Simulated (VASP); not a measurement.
Input of a VASP 6.6.1 run:

The input INCAR:

```
SYSTEM = Pr
PREC = Accurate
ENCUT = 520
EDIFF = 1E-6
ISMEAR = -1
SIGMA = 0.1
LREAL = .FALSE.
LASPH = .TRUE.
NELM = 200
ALGO = Normal
ISIF = 2
LWAVE = .FALSE.
LCHARG = .FALSE.
GGA = PE
NBANDS = 12
GGA_COMPAT = .FALSE.
LMAXMIX = 6
```

KPOINTS

```
Automatic mesh
0
G
  1 1 1
  0 0 0
```

File POSCAR:

```
Pr
1.0
    9.5000000000      0.0000000000      0.0000000000
    0.0000000000      9.5000000000      0.0000000000
    0.0000000000      0.0000000000      9.5000000000
Pr
1
Direct
    0.5100000000      0.5200000000      0.4900000000
```

Potentials or basis: VASP PAW PBE potentials, release 64 (Pr).

Run with:

```console
$ cat potpaw_PBE.64/Pr/POTCAR > POTCAR
$ mpirun -np 1 vasp_gam > vasp.out
```

(1) Estimate the gap between the frontier levels.

Answers

(1) zero (an odd number of electrons rules out a gap without spin polarisation).

Caveat: spin-orbit coupling is left out, which moves the levels of the heavy elements; semilocal functionals describe open f shells poorly, which spoils levels, moments and volumes.

The PBE single point behind this took 7.5 min (wall time) on one MPI rank of Intel Xeon Platinum 8259CL (Skylake/Cascade Lake). The host was shared with other jobs.
